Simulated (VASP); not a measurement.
## ScAl4: single point with PBE

Crystal: ScAl4.

```
Sc Al
1.0
     3.01553    0.00000    0.00000
    -1.50777    2.61153    0.00000
     0.00000    0.00000   23.12995
Sc Al
2 8
Cartesian
  0.0000 1.7410 17.3475
  1.5078 0.8705 5.7825
  0.0000 1.7410 21.9907
  0.0000 1.7410 3.3771
  0.0000 1.7410 8.1878
  0.0000 1.7410 12.7042
  1.5078 0.8705 1.1392
  1.5078 0.8705 10.4257
  1.5078 0.8705 14.9421
  1.5078 0.8705 19.7528
```

```json
{
  "Program": "VASP 6.6.1",
  "Task": "single point",
  "Functional": "PBE",
  "Potentials or basis": "VASP PAW PBE potentials, release 64 (Sc_sv, Al)",
  "Cutoff": "520 eV",
  "k mesh": "6 × 6 × 1",
  "Occupations": "gaussian, width 0.1 eV",
  "Spin": "collinear spin",
  "Starting moments": "[1.0, 1.0, 0.0, 0.0, 0.0, 0.0, 0.0, 0.0, 0.0, 0.0] μB"
}
```

```json
{
  "Pressure": "0.1 GPa",
  "Largest force": "0.005 eV/Å",
  "Band gap on the k mesh": "zero (filled and empty bands overlap)",
  "Net moment": "0.00 μB per cell",
  "Valence electrons inside the program's atomic spheres": "Sc 9.58; Al 0.75, 0.78 (each value once)"
}
```

Forces on the atoms (eV/Å):
```
Sc   0.000  0.000  0.000
Sc   0.000  0.000  0.000
Al   0.000  0.000  0.001
Al   0.000  0.000 -0.005
Al   0.000  0.000  0.005
Al   0.000  0.000 -0.001
Al   0.000  0.000 -0.001
Al   0.000  0.000  0.001
Al   0.000  0.000 -0.005
Al   0.000  0.000  0.005
```

Levels at points of the mesh, in eV from the Fermi level:
Spin up:
```tsv
k point	band 21	band 22	band 23	band 24	band 25	band 26	band 27	band 28
(0.00, 0.00, 0.00)	0.35	0.77	2.00	2.00	2.00	2.00	3.32	3.58
(0.50, 0.00, 0.00)	-1.79	-1.24	-1.08	-0.80	-0.72	-0.05	1.04	1.15
```
Spin down:
| k point | band 22 | band 23 | band 24 | band 25 | band 26 | band 27 |
| --- | --- | --- | --- | --- | --- | --- |
| (0.00, 0.00, 0.00) | 0.77 | 2.00 | 2.00 | 2.00 | 2.00 | 3.32 |
| (0.50, 0.00, 0.00) | -1.24 | -1.08 | -0.80 | -0.72 | -0.05 | 1.04 |

It took 89 s on 1 thread of Intel(R) Xeon(R) 6975P-C (Granite Rapids), on a shared host, peak memory 0.41 GiB.

Caveat: the k points lie up to 0.40 Å⁻¹ apart, too coarse for converged energies and pressures of a metal.
